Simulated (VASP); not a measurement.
Sb, 1 atom in the cell. Symmetry: Fm-3m, No. 225, cubic system. The conventional cell has a = 4.445 Å, b = 4.445 Å, c = 4.445 Å, α = 90.00°, β = 90.00°, γ = 90.00°. Within 4.1 Å of Sb (site symmetry m-3m) lie 12 Sb at 3.14 Å. This isn't the form of Sb at room conditions, which is rhombohedral.

```yaml
Program: VASP 6.6.1
Task: single point
Functional: PBE
Potentials_or_basis: VASP PAW PBE potentials, release 64 (Sb)
Cutoff: 500 eV
k_mesh: 15 × 15 × 15
Occupations: fermi-dirac, width 0.08 eV
Spin: no spin polarisation
Dipole_correction: no
Further_INCAR_settings: ALGO = Normal; EDIFF = 1e-06; NBANDS = 8
```

Potentials or basis: VASP PAW PBE potentials, release 64 (Sb).

The run is started by

```console
$ cat potpaw_PBE.64/Sb/POTCAR > POTCAR
$ mpirun -np 1 vasp_std > vasp.out
```

Hardware: 1 thread of Intel Xeon 8481C, with other jobs on the host.

Question: Estimate the wall time of this run.

Answer: It took 9.7 s on 1 thread of Intel Xeon 8481C, with other jobs on the host, peak memory 0.15 GiB. Counts: scf iterations 9, k points 120.
